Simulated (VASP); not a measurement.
# HCl (I4/mmm) in VASP: notebook, part 2 of 2

VASP 6.6.1.

### 3 Single point, PBE+D3(BJ) (strain +0.0200 x Voigt [1, 0, 0, 0, 0, 0])

File INCAR:

```
SYSTEM = HCl
ALGO     = Fast           ! electronic algorithm
EDIFF    = 1E-7           ! SCF threshold, eV
ENCUT    = 520            ! plane-wave cutoff, eV
GGA      = PE             ! functional
ISIF     = 2              ! what is computed and relaxed
ISMEAR   = 0              ! smearing method
IVDW     = 12             ! dispersion correction
LASPH    = .True.         ! aspherical terms in the spheres
LCHARG   = .False.        ! write CHGCAR
LREAL    = .False.        ! projectors in reciprocal space
LWAVE    = .False.        ! write WAVECAR
NBANDS   = 11             ! bands
NELM     = 100            ! most SCF steps
PREC     = Accurate       ! precision mode
SIGMA    = 0.15           ! smearing width, eV
```

File KPOINTS:

```
k-points
0
Gamma
  16 16 16
  0 0 0
```

File POSCAR:

```
HCl
1.0
    0.0000000000      2.7375000000      2.7375000000
    2.7922500000      0.0000000000      2.7375000000
    2.7922500000      2.7375000000      0.0000000000
H Cl
1 1
Direct
    0.0000000000      0.0000000000      0.0000000000
    0.5000000000      0.5000000000      0.5000000000
```

Potentials or basis: VASP PAW PBE potentials, release 64 (H, Cl).

On the command line:

```
$ cat potpaw_PBE.64/H/POTCAR potpaw_PBE.64/Cl/POTCAR > POTCAR
$ mpirun -np 1 vasp_std > vasp.out
```

OUTCAR:

```text
SYSTEM = HCl
   EDIFF = 1E-7
   ENCUT = 520
   GGA = PE
   ISIF = 2
   ISMEAR = 0
   IVDW = 12
   LASPH = .True.
   LREAL = .False.
   NELM = 100
   PREC = Accurate
 IVDW          = 12

 ion  position               nearest neighbor table
   1  0.000  0.000  0.000-
   2  0.500  0.500  0.500-

  LATTYP: Found a body centered tetragonal cell.
 ALAT       =     3.8714096270
 C/A-ratio  =     1.4424978336

  Lattice vectors:

 A1 = (   2.7922500000,   0.0000000000,   2.7375000000)
 A2 = (   2.7922500000,   0.0000000000,  -2.7375000000)
 A3 = (  -2.7922500000,   2.7375000000,   0.0000000000)

Analysis of symmetry for initial positions (statically):
=====================================================================
 Subroutine PRICEL returns:
 Original cell was already a primitive cell.

 Routine SETGRP: Setting up the symmetry group for a
 body centered tetragonal supercell.

 Subroutine GETGRP returns: Found 16 space group operations
 (whereof 16 operations were pure point group operations)
 out of a pool of 16 trial point group operations.

The static configuration has the point symmetry D_4h.

Analysis of symmetry for dynamics (positions and initial velocities):
=====================================================================
 Subroutine PRICEL returns:
 Original cell was already a primitive cell.

 Routine SETGRP: Setting up the symmetry group for a
 body centered tetragonal supercell.

 Subroutine GETGRP returns: Found 16 space group operations
 (whereof 16 operations were pure point group operations)
 out of a pool of 16 trial point group operations.

The dynamic configuration has the point symmetry D_4h.

 Subroutine INISYM returns: Found 16 space group operations
 (whereof 16 operations are pure point group operations),
 and found     1 'primitive' translations

----------------------------------------------------------------------------------------

                                     Primitive cell

  volume of cell :      41.8497

  direct lattice vectors                    reciprocal lattice vectors
     0.000000000  2.737500000  2.737500000    -0.179067061  0.182648402  0.182648402
[... 119 lines left out ...]
 Gauss-broadening in eV      SIGMA  =   0.15
  energy-cutoff  :      520.00
  volume of cell :       41.85
 maximum number of plane-waves:      1146
 NGX is ok and might be reduce to    30
   NGX = 15   NGY = 15   NGZ = 15

 number of electron       8.0000001 magnetization

 Free energy of the ion-electron system (eV)
  ---------------------------------------------------
  ext. energy  EPLUGINS =         0.00000000
  ---------------------------------------------------
  free energy    TOTEN  =        -2.82799184 eV

  energy without entropy =       -2.82456766  energy(sigma->0) =       -2.82627975

 E-fermi :  -2.2878     XC(G=0):  -7.5188

 val. band max:       -2.2935922423   @ k =   0.5000   0.4375   0.0000
 cond. band min:      -2.2656676102   @ k =  -0.0625   0.4375   0.4375
 fundamental gap:      0.0279246321
 Fermi energy:        -2.2877956791

 k-point     1 :       0.0000    0.0000    0.0000
  band No.  band energies     occupation
      1     -15.4160      2.00000
      2      -2.5565      1.98870
      3      -2.4404      1.84974
      4      -2.4404      1.84974
      5      -2.4071      1.73943
      6       9.0202      0.00000
      7      10.2295      0.00000
      8      10.3759      0.00000
      9      10.3759      0.00000
     10      12.4861      0.00000
     11      12.7138      0.00000
[... 309 lines left out ...]
 k-point    24 :      -0.0625    0.0625    0.0000
  band No.  band energies     occupation
      1     -15.3841      2.00000
      2      -3.2802      2.00000
      3      -2.4906      1.94415
      4      -2.4274      1.81196
      5      -1.7308      0.00000
      6       8.7209      0.00000
      7       9.8435      0.00000
      8      10.4389      0.00000
      9      10.5184      0.00000
     10      11.5469      0.00000
     11      12.4710      0.00000

 [... further k-points ...]

------------------------ aborting loop because EDIFF is reached ----------------------------------------

 Edisp (eV)   -0.19973

 E8    (eV) :    -0.0595

  FORCE on cell =-STRESS in cart. coord.  units (eV):
  Direction    XX          YY          ZZ          XY          YZ          ZX
  --------------------------------------------------------------------------------------
  -------------------------------------------------------------------------------------
  Total      -2.28061    -2.65602    -2.65602     0.00000     0.00000    -0.00000
  in kB     -87.31099  -101.68326  -101.68326     0.00000     0.00000    -0.00000
  external pressure =      -96.89 kB  Pullay stress =        0.00 kB

 VOLUME and BASIS-vectors are now :
 -----------------------------------------------------------------------------
  energy-cutoff  :      520.00
  volume of cell :       41.85
      direct lattice vectors                 reciprocal lattice vectors
     0.000000000  2.737500000  2.737500000    -0.179067061  0.182648402  0.182648402
     2.792250000  0.000000000  2.737500000     0.179067061 -0.182648402  0.182648402
     2.792250000  2.737500000  0.000000000     0.179067061  0.182648402 -0.182648402

 POSITION                                       TOTAL-FORCE (eV/Angst)
 -----------------------------------------------------------------------------------
      0.00000      0.00000      0.00000         0.000000      0.000000     -0.000000
      2.79225      2.73750      2.73750         0.000000     -0.000000      0.000000
 -----------------------------------------------------------------------------------
    total drift:                                0.000000     -0.000000      0.000000

  FREE ENERGIE OF THE ION-ELECTRON SYSTEM (eV)
  ---------------------------------------------------
  free  energy   TOTEN  =        -3.0277199858 eV

  energy  without entropy=       -3.0242958120  energy(sigma->0) =       -3.02600790
```

OSZICAR:

```text
N       E                     dE             d eps       ncg     rms          rms(c)
DAV:   1     0.295842137372E+02    0.29584E+02   -0.31200E+03  7710   0.561E+02
DAV:   2    -0.114930114331E+01   -0.30734E+02   -0.29165E+02  9229   0.103E+02
DAV:   3    -0.326090296925E+01   -0.21116E+01   -0.21036E+01  9573   0.297E+01
DAV:   4    -0.327566066218E+01   -0.14758E-01   -0.14756E-01  9298   0.292E+00
DAV:   5    -0.327581239115E+01   -0.15173E-03   -0.15173E-03 10006   0.287E-01    0.363E+00
RMM:   6    -0.285266806930E+01    0.42314E+00   -0.25457E-01  7797   0.235E+00    0.133E+00
RMM:   7    -0.283312802000E+01    0.19540E-01   -0.17940E-02  8622   0.750E-01    0.744E-01
RMM:   8    -0.282848763521E+01    0.46404E-02   -0.21259E-02  8790   0.913E-01    0.309E-01
RMM:   9    -0.282811888973E+01    0.36875E-03   -0.85520E-04 10123   0.215E-01    0.246E-01
RMM:  10    -0.282819618536E+01   -0.77296E-04   -0.30089E-04  9437   0.107E-01    0.118E-01
RMM:  11    -0.282800755803E+01    0.18863E-03   -0.57014E-05  8687   0.587E-02    0.583E-02
RMM:  12    -0.282800274450E+01    0.48135E-05   -0.61373E-06  9845   0.204E-02    0.470E-02
RMM:  13    -0.282799193716E+01    0.10807E-04   -0.14902E-05  9997   0.218E-02    0.703E-03
RMM:  14    -0.282799174170E+01    0.19546E-06   -0.34852E-06  9995   0.117E-02    0.480E-03
RMM:  15    -0.282799183598E+01   -0.94281E-07   -0.27595E-07  9332   0.398E-03
   1 F= -.30277200E+01 E0= -.30260079E+01  d E =-.342417E-02
```

stdout:

```text
POSCAR found type information on POSCAR H Cl
 POSCAR found :  2 types and       2 ions
 scaLAPACK will be used
 LDA part: xc-table for (Slater+PW92), standard interpolation
 POSCAR, INCAR and KPOINTS ok, starting setup
 FFT: planning ... GRIDC
 FFT: planning ... GRID_SOFT
 FFT: planning ... GRID
 WAVECAR not read
 entering main loop
```

Wall time 76 s (1 thread of Intel Xeon 6975P-C (Granite Rapids), shared host); peak memory 0.27 GiB.

Results:

- Free energy: -3.0277 eV
- Pressure: -9.7 GPa
- Band gap on the k mesh: zero (bands 4 and 5 overlap by 0.11 eV)
- Dispersion energy per atom: -0.100 eV

Levels at points of the mesh, in eV from the Fermi level:
```tsv
k point	band 1	band 2	band 3	band 4	band 5	band 6	band 7	band 8
(0.00, 0.00, 0.00)	-13.13	-0.27	-0.15	-0.15	-0.12	11.31	12.52	12.66
(0.50, 0.00, 0.00)	-12.78	-2.96	-0.32	-0.30	2.09	8.06	11.16	11.31
(0.50, 0.50, 0.00)	-12.68	-1.76	-0.79	-0.70	-0.25	9.58	12.16	14.74
(0.00, 0.50, 0.50)	-12.71	-1.75	-0.71	-0.71	-0.23	9.65	11.94	14.79
```

Caveat: the cell differs from its parent crystal (strain +0.0200 x Voigt [1, 0, 0, 0, 0, 0]); the cell stands under tension.

### 4 Single point, PBE+D3(BJ) (strain -0.0100 x Voigt [1, 0, 0, 0, 0, 0])

File INCAR:

```
SYSTEM = HCl
ALGO     = Fast           ! electronic algorithm
EDIFF    = 1E-6           ! SCF threshold, eV
ENCUT    = 520            ! plane-wave cutoff, eV
GGA      = PE             ! functional
ISIF     = 2              ! what is computed and relaxed
ISMEAR   = 0              ! smearing method
IVDW     = 12             ! dispersion correction
LASPH    = .TRUE.         ! aspherical terms in the spheres
LCHARG   = .FALSE.        ! write CHGCAR
LREAL    = .FALSE.        ! projectors in reciprocal space
LWAVE    = .FALSE.        ! write WAVECAR
NBANDS   = 11             ! bands
NELM     = 100            ! most SCF steps
PREC     = Accurate       ! precision mode
SIGMA    = 0.15           ! smearing width, eV
```

File KPOINTS:

```
k-points
0
G
  16 16 16
  0 0 0
```

File POSCAR:

```
HCl
1.0
    0.0000000000      2.7375000000      2.7375000000
    2.7101250000      0.0000000000      2.7375000000
    2.7101250000      2.7375000000      0.0000000000
H Cl
1 1
Direct
    0.0000000000      0.0000000000      0.0000000000
    0.5000000000      0.5000000000      0.5000000000
```

On the command line:

```
$ cat potpaw_PBE.64/H/POTCAR potpaw_PBE.64/Cl/POTCAR > POTCAR
$ mpirun -np 1 vasp_std > vasp.out
```

It took 71 s on 1 thread of Intel Xeon 6975P-C (Granite Rapids), shared host; peak memory 0.27 GiB.

It converged, with:

```
Free energy                : -3.1007 eV
Pressure                   : -9.9 GPa
Band gap on the k mesh     : zero (bands 4 and 5 overlap by 0.14 eV)
Dispersion energy per atom : -0.103 eV
```

Stress tensor (GPa, compression positive):
```
-10.41   0.00   0.00
  0.00  -9.62   0.00
  0.00   0.00  -9.62
```

Levels at points of the mesh, in eV from the Fermi level:
| k point | band 1 | band 2 | band 3 | band 4 | band 5 | band 6 | band 7 | band 8 |
| --- | --- | --- | --- | --- | --- | --- | --- | --- |
| (0.00, 0.00, 0.00) | -13.20 | -0.25 | -0.15 | -0.13 | -0.13 | 11.52 | 12.62 | 12.62 |
| (0.50, 0.00, 0.00) | -12.82 | -3.08 | -0.32 | -0.31 | 2.18 | 8.08 | 11.21 | 11.29 |
| (0.50, 0.50, 0.00) | -12.72 | -1.85 | -0.78 | -0.74 | -0.26 | 9.58 | 12.24 | 14.96 |
| (0.00, 0.50, 0.50) | -12.71 | -1.85 | -0.78 | -0.78 | -0.27 | 9.54 | 12.35 | 14.95 |

Caveat: the cell differs from its parent crystal (strain -0.0100 x Voigt [1, 0, 0, 0, 0, 0]); the cell stands under tension.

### 5 Summary

| cell | further INCAR settings | gap on the mesh (eV) | pressure (GPa) |
| --- | --- | --- | --- |
| a = 3.871, b = 3.940, c = 3.940 Å, angles 58.9, 60.6, 60.6°, 2 atoms | ALGO = Fast; EDIFF = 1e-07; NBANDS = 11 | none | -9.6 |
| a = 3.871, b = 3.910, c = 3.910 Å, angles 59.3, 60.3, 60.3°, 2 atoms | ALGO = Fast; EDIFF = 1e-07; NBANDS = 11 | none | -9.7 |
| a = 3.871, b = 3.852, c = 3.852 Å, angles 60.3, 59.8, 59.8°, 2 atoms | ALGO = Fast; EDIFF = 1e-06; NBANDS = 11 | none | -9.9 |

Alike in all rows: task single point; level PBE+D3(BJ); potentials or basis VASP PAW PBE potentials, release 64 (H, Cl); no spin polarisation; k mesh 16 × 16 × 16; cutoff (eV) 520; smearing gaussian 0.15 eV.

Caveats: the cell stands under tension.

Total energies depend on the potentials used, so only differences within one code and one set of settings carry meaning.
